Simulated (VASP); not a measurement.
# PrHRh3 (P6/mmm) in VASP: relaxation of cell and atoms with PBE

Aim: the relaxation of cell and atoms of PrHRh3 with PBE.

All numbers are computed with VASP 6.6.1; they aren't measurements. Logs are shortened: lines on timing, memory, paths and dates and some standing lists are left out, and cuts for length are marked.

## 1. The cell of the first run

The structure is hexagonal, space group P6/mmm (No. 191). Conventional cell: a = 5.596 Å, b = 5.596 Å, c = 5.581 Å, α = 90.00°, β = 90.00°, γ = 120.00°. Within 3.7 Å of Pr (site symmetry 6/mmm) lie 2 Pr at 2.79 Å and 12 Rh at 3.15 Å and 6 H at 3.23 Å. Within 3.7 Å of Pr (site symmetry 6/mmm) lie 2 Pr at 2.79 Å and 12 Rh at 3.11 Å. H (site symmetry -6m2) has 6 Rh at 2.16 Å within 2.9 Å. Rh (site symmetry 2mm) has 2 H at 2.16 Å and 6 Rh at 2.70 to 2.88 Å within 2.9 Å.

The cell was generated, and may not be a known phase.

## 2. Relaxation of cell and atoms, PBE

The input, INCAR:

```
SYSTEM = PrHRh3
  ALGO = Normal
  EDIFF = 1E-7
  EDIFFG = -0.08
  ENCUT = 500
  GGA = PE
  GGA_COMPAT = .FALSE.
  IBRION = 2
  ISIF = 3
  ISMEAR = 0
  LASPH = .TRUE.
  LCHARG = .FALSE.
  LMAXMIX = 6
  LREAL = .FALSE.
  LWAVE = .FALSE.
  NELM = 200
  NELMIN = 4
  NSW = 36
  PREC = Accurate
  SIGMA = 0.2
```

The input, KPOINTS:

```
k-points
0
G
  4 4 3
  0 0 0
```

The input, POSCAR:

```
PrHRh3
1.0
    5.5963961200      0.0000000000      0.0000000000
   -2.7981980600      4.8466212100      0.0000000000
    0.0000000000      0.0000000000      5.5810678300
Pr H Rh
2 2 6
Direct
    0.0000000000      0.0000000000      0.5000000000
    0.0000000000      0.0000000000      0.0000000000
    0.6666666700      0.3333333300      0.5000000000
    0.3333333300      0.6666666700      0.5000000000
    0.5000000000      0.5000000000      0.7580210600
    0.0000000000      0.5000000000      0.7580210600
    0.5000000000      0.0000000000      0.7580210600
    0.0000000000      0.5000000000      0.2419789400
    0.5000000000      0.5000000000      0.2419789400
    0.5000000000      0.0000000000      0.2419789400
```

Potentials or basis: VASP PAW PBE potentials, release 64 (Pr_3, H, Rh_pv), 4f in core.

On the command line:

```bash
cat potpaw_PBE.64/Pr_3/POTCAR potpaw_PBE.64/H/POTCAR potpaw_PBE.64/Rh_pv/POTCAR > POTCAR
mpirun -np 1 vasp_std > vasp.out
```

OUTCAR:

```text
SYSTEM = PrHRh3
   EDIFF = 1E-7
   EDIFFG = -0.08
   ENCUT = 500
   GGA = PE
   IBRION = 2
   ISIF = 3
   ISMEAR = 0
   LASPH = .TRUE.
   LREAL = .FALSE.
   NELM = 200
   NELMIN = 4
   NSW = 36
   PREC = Accurate

 ion  position               nearest neighbor table
   1  0.000  0.000  0.500-   2 2.79   2 2.79  10 3.15   7 3.15   7 3.15  10 3.15   6 3.15   5 3.15
                             6 3.15   8 3.15   8 3.15   9 3.15   5 3.15   9 3.15
   2  0.000  0.000  0.000-   1 2.79   1 2.79  10 3.11   7 3.11   7 3.11  10 3.11   6 3.11   5 3.11
                             6 3.11   8 3.11   8 3.11   9 3.11   5 3.11   9 3.11
   3  0.667  0.333  0.500-
   4  0.333  0.667  0.500-
   5  0.500  0.500  0.758-   9 2.70   6 2.80   6 2.80   7 2.80   7 2.80   9 2.88   2 3.11   2 3.11
                             1 3.15   1 3.15
   6  0.000  0.500  0.758-   8 2.70   5 2.80   5 2.80   7 2.80   7 2.80   8 2.88   2 3.11   2 3.11
                             1 3.15   1 3.15
   7  0.500  0.000  0.758-  10 2.70   6 2.80   5 2.80   5 2.80   6 2.80  10 2.88   2 3.11   2 3.11
                             1 3.15   1 3.15
   8  0.000  0.500  0.242-   6 2.70   9 2.80   9 2.80  10 2.80  10 2.80   6 2.88   2 3.11   2 3.11
                             1 3.15   1 3.15
   9  0.500  0.500  0.242-   5 2.70   8 2.80   8 2.80  10 2.80  10 2.80   5 2.88   2 3.11   2 3.11
                             1 3.15   1 3.15
  10  0.500  0.000  0.242-   7 2.70   8 2.80   9 2.80   9 2.80   8 2.80   7 2.88   2 3.11   2 3.11
                             1 3.15   1 3.15

  LATTYP: Found a hexagonal cell.
 ALAT       =     5.5963961200
 C/A-ratio  =     0.9972610427

  Lattice vectors:

 A1 = (   5.5963961200,   0.0000000000,   0.0000000000)
 A2 = (  -2.7981980600,   4.8466212100,   0.0000000000)
 A3 = (   0.0000000000,   0.0000000000,   5.5810678300)

Analysis of symmetry for initial positions (statically):
=====================================================================
 Subroutine PRICEL returns:
 Original cell was already a primitive cell.

 Routine SETGRP: Setting up the symmetry group for a
 hexagonal supercell.

 Subroutine GETGRP returns: Found 24 space group operations
 (whereof 24 operations were pure point group operations)
 out of a pool of 24 trial point group operations.

The static configuration has the point symmetry D_6h.

Analysis of symmetry for dynamics (positions and initial velocities):
=====================================================================
 Subroutine PRICEL returns:
 Original cell was already a primitive cell.

 Routine SETGRP: Setting up the symmetry group for a
 hexagonal supercell.

 Subroutine GETGRP returns: Found 24 space group operations
 (whereof 24 operations were pure point group operations)
 out of a pool of 24 trial point group operations.

The dynamic configuration has the point symmetry D_6h.

 Subroutine INISYM returns: Found 24 space group operations
 (whereof 24 operations are pure point group operations),
 and found     1 'primitive' translations

----------------------------------------------------------------------------------------

                                     Primitive cell

  volume of cell :     151.3787

  direct lattice vectors                    reciprocal lattice vectors
     5.596396120  0.000000000  0.000000000     0.178686422  0.103164654  0.000000000
    -2.798198060  4.846621210  0.000000000     0.000000000  0.206329308  0.000000000
     0.000000000  0.000000000  5.581067830     0.000000000  0.000000000  0.179177181

  length of vectors
     5.596396120  5.596396120  5.581067830     0.206329308  0.206329308  0.179177181

  position of ions in fractional coordinates (direct lattice)
     0.000000000  0.000000000  0.500000000
     0.000000000  0.000000000  0.000000000
     0.666666670  0.333333330  0.500000000
     0.333333330  0.666666670  0.500000000
     0.500000000  0.500000000  0.758021060
     0.000000000  0.500000000  0.758021060
     0.500000000  0.000000000  0.758021060
     0.000000000  0.500000000  0.241978940
     0.500000000  0.500000000  0.241978940
     0.500000000  0.000000000  0.241978940

  ion indices of the primitive-cell ions
   primitive index   ion index
                 1           1
                 2           2
                 3           3
                 4           4
                 5           5
                 6           6
                 7           7
                 8           8
                 9           9
                10          10

----------------------------------------------------------------------------------------

 KPOINTS: k-points

Automatic generation of k-mesh.
 Grid dimensions read from file:
 generate k-points for:    4    4    3

 Generating k-lattice:

  Cartesian coordinates                     Fractional coordinates (reciprocal lattice)
     0.044671606  0.025791163  0.000000000     0.250000000  0.000000000  0.000000000
     0.000000000  0.051582327  0.000000000     0.000000000  0.250000000  0.000000000
     0.000000000  0.000000000  0.059725727     0.000000000  0.000000000  0.333333333

  Length of vectors
     0.051582327  0.051582327  0.059725727

  Shift w.r.t. Gamma in fractional coordinates (k-lattice)
     0.000000000  0.000000000  0.000000000

 Subroutine IBZKPT returns following result:
 ===========================================

 Found      8 irreducible k-points:

 Following reciprocal coordinates:
            Coordinates               Weight
  0.000000  0.000000  0.000000      1.000000
  0.250000 -0.000000  0.000000      6.000000
  0.500000 -0.000000  0.000000      3.000000
  0.250000  0.250000  0.000000      6.000000
  0.000000  0.000000  0.333333      2.000000
  0.250000 -0.000000  0.333333     12.000000
  0.500000 -0.000000  0.333333      6.000000
  0.250000  0.250000  0.333333     12.000000
   k-points           NKPTS =      8   k-points in BZ     NKDIM =      8   number of bands    NBANDS=     68
   number of dos      NEDOS =    301   number of ions     NIONS =     10
   total plane-waves  NPLWV =  74088
   dimension x,y,z NGX =    42 NGY =   42 NGZ =   42
   dimension x,y,z NGXF=    84 NGYF=   84 NGZF=   84
   ions per type =               2   2   6
   NGX,Y,Z   is equivalent  to a cutoff of  12.48, 12.48, 12.51 a.u.
   NGXF,Y,Z  is equivalent  to a cutoff of  24.95, 24.95, 25.02 a.u.
 SYSTEM =  PrHRh3
   PREC   = accura    normal or accurate (medium, high low for compatibility)
   ISTART =      0    job   : 0-new  1-cont  2-samecut
   ICHARG =      2    charge: 1-file 2-atom 10-const
   ISPIN  =      1    spin polarized calculation?
   LNONCOLLINEAR =      F non collinear calculations
   LSORBIT =      F    spin-orbit coupling
   LASPH  =      T    aspherical Exc in radial PAW
   ENCUT  =  500.0 eV  36.75 Ry    6.06 a.u.  10.20 10.20 10.18*2*pi/ulx,y,z
   NELM   =    200;   NELMIN=  4; NELMDL= -5     # of ELM steps
   EDIFF  = 0.1E-06   stopping-criterion for ELM
   LREAL  =      F    real-space projection
   EDIFFG = -.8E-01   stopping-criterion for IOM
   NSW    =     36    number of steps for IOM
   IBRION =      2    ionic relax: 0-MD 1-quasi-New 2-CG
   NFREE  =      1    steps in history (QN), initial steepest desc. (CG)
   ISIF   =      3    stress and relaxation
   ISYM   =      2    0-nonsym 1-usesym 2-fastsym
   POTIM  = 0.5000    time-step for ionic-motion
   TEBEG  =    0.0;   TEEND  =   0.0 temperature during run
   PSTRESS=    0.0 pullay stress
   NELECT =     114.0000    total number of electrons
   NUPDOWN=      -1.0000    fix difference up-down
   EMIN   =  10.00;   EMAX   =-10.00  energy-range for DOS
   EFERMI =   0.00;   METHOD = LEGACY
   ISMEAR =     0;   SIGMA  =   0.20  broadening in eV -4-tet -1-fermi 0-gaus
   EFERMI_NEDOS =   21; number of points for ismear=-14 and -15
   IALGO  =     38    algorithm
   IMIX   =      4    mixing-type and parameters
     AMIX     =   0.40;   BMIX     =  1.00
     AMIX_MAG =   1.60;   BMIX_MAG =  1.00
  volume/ion in A,a.u.               =      15.14       102.16
  Fermi-wavevector in a.u.,A,eV,Ry     =   1.489435  2.814624 30.183384  2.218416
  Thomas-Fermi vector in A             =   2.602344
   LORBIT       =      0    0 simple, 1 ext, 2 COOP (PROOUT), +10 PAW based schemes
   GGA     = PE    functional components
   LHFCALC =     F    Hartree Fock is set to
   AEXX    =    0.0000 exact exchange contribution
   IVDW    =     0    specifies the selected vdW correction
   LEPSILON=     F    determine dielectric tensor
   LRPA    =     F    only Hartree local field effects (RPA)
 conjugate gradient relaxation of ions
 non-spin polarized calculation
 Gauss-broadening in eV      SIGMA  =   0.20
  energy-cutoff  :      500.00
  volume of cell :      151.38
 maximum number of plane-waves:      3847
 NGX is ok and might be reduce to    42

--------------------------------------- Ionic step        1  -------------------------------------------

 number of electron     114.0000039 magnetization

 Free energy of the ion-electron system (eV)
  ---------------------------------------------------
  ext. energy  EPLUGINS =         0.00000000
  ---------------------------------------------------
  free energy    TOTEN  =       -59.18338503 eV

  energy without entropy =      -58.82507753  energy(sigma->0) =      -59.00423128

------------------------ aborting loop because EDIFF is reached ----------------------------------------

  FORCE on cell =-STRESS in cart. coord.  units (eV):
  Direction    XX          YY          ZZ          XY          YZ          ZX
  --------------------------------------------------------------------------------------
  -------------------------------------------------------------------------------------
  Total       -7.7167709     -7.7167709      7.8717755      0.0000000      0.0000000      0.0000000
  in kB      -81.6735366    -81.6735366     83.3140906      0.0000000      0.0000000      0.0000000
  external PRESSURE =     -26.6776609 kB  Pullay stress =       0.0000000 kB
[... 337 lines left out ...]
  energy  without entropy=      -59.7193003191  energy(sigma->0) =      -59.84387637

--------------------------------------- Ionic step        9  -------------------------------------------

 number of electron     114.0000027 magnetization

 Free energy of the ion-electron system (eV)
  ---------------------------------------------------
  ext. energy  EPLUGINS =         0.00000000
  ---------------------------------------------------
  free energy    TOTEN  =       -59.97554556 eV

  energy without entropy =      -59.72326384  energy(sigma->0) =      -59.84940470

 E-fermi :   7.6906     XC(G=0): -12.2666

 val. band max:        7.6781832323   @ k =   0.2500   0.2500   0.0000
 cond. band min:       7.7134216329   @ k =   0.2500   0.2500   0.0000
 fundamental gap:      0.0352384007
 Fermi energy:         7.6905921641

 k-point     1 :       0.0000    0.0000    0.0000
  band No.  band energies     occupation
      1     -38.5452      2.00000
      2     -38.5342      2.00000
      3     -38.2982      2.00000
      4     -38.2982      2.00000
      5     -38.2890      2.00000
      6     -38.2890      2.00000
[... 594 lines left out ...]
  FREE ENERGIE OF THE ION-ELECTRON SYSTEM (eV)
  ---------------------------------------------------
  free  energy   TOTEN  =       -59.9755455648 eV

  energy  without entropy=      -59.7232638383  energy(sigma->0) =      -59.84940470

 reached required accuracy - stopping structural energy minimisation
```

Run time: 6.4 min. Hardware: 1 thread of Intel Xeon 6975P-C (Granite Rapids), shared host; peak memory 0.31 GiB.

What came out:

```
Free energy                           : -59.9755 eV
Relaxed volume                        : 15.28 Å³/atom
Relaxed cell                          : a = 5.319 Å, b = 5.319 Å, c = 6.236 Å, α = 90.00°, β = 90.00°, γ = 120.00°
Space group after relaxing (to 0.1 Å) : P6/mmm (No. 191)
Energy gained by relaxing             : 79.2 meV/atom
Ionic steps                           : 9
Pressure after relaxing               : 0.2 GPa
Largest force after relaxing          : 0.057 eV/Å
Band gap on the k mesh                : zero (bands 57 and 58 overlap by 0.47 eV)
```

Forces on the atoms (eV/Å):
```
Pr   0.000  0.000  0.000
Pr   0.000  0.000  0.000
H    0.000  0.000  0.000
H    0.000  0.000  0.000
Rh   0.000  0.000 -0.057
Rh   0.000  0.000 -0.057
Rh   0.000  0.000 -0.057
Rh   0.000  0.000  0.057
Rh   0.000  0.000  0.057
Rh   0.000  0.000  0.057
```

The path:
```tsv
step	energy change (eV)	largest force (eV/Å)	pressure (GPa)	volume (Å³)
1	0.0000	0.2123	-2.67	151.38
2	-0.5364	0.1446	3.81	145.65
3	-0.5530	0.1273	6.15	144.11
4	-0.7641	0.1609	-0.82	153.09
5	-0.7661	0.1547	-0.25	152.20
6	-0.7732	0.1348	0.09	152.03
7	-0.7817	0.0821	1.01	151.62
8	-0.7851	0.0755	0.80	151.92
9	-0.7922	0.0573	0.18	152.81
```

Final structure:
```yaml
crystal:
  lattice:
    - [5.31919, 0.00000, 0.00000]
    - [-2.65959, 4.60655, 0.00000]
    - [0.00000, 0.00000, 6.23634]
  atoms:
    - { symbol: Pr, position: [0.00000, 0.00000, 0.50000] }
    - { symbol: Pr, position: [0.00000, 0.00000, 0.00000] }
    - { symbol: H, position: [0.66667, 0.33333, 0.50000] }
    - { symbol: H, position: [0.33333, 0.66667, 0.50000] }
    - { symbol: Rh, position: [0.50000, 0.50000, 0.74639] }
    - { symbol: Rh, position: [0.00000, 0.50000, 0.74639] }
    - { symbol: Rh, position: [0.50000, 0.00000, 0.74639] }
    - { symbol: Rh, position: [0.00000, 0.50000, 0.25361] }
    - { symbol: Rh, position: [0.50000, 0.50000, 0.25361] }
    - { symbol: Rh, position: [0.50000, 0.00000, 0.25361] }
```

Caveat: the k points lie up to 0.34 Å⁻¹ apart in the final cell; spin-orbit coupling is left out, which moves the levels of the heavy elements; the 4f electrons are frozen in the core, so they carry no moment and show no levels; the relaxation stopped at a loose force limit of 0.08 eV/Å, so its end isn't a converged minimum. Spin polarisation is off, so any magnetic state and its effect on volume and gap are missing.

The gap in the log of VASP goes by the Fermi energy; the results here count the filled bands.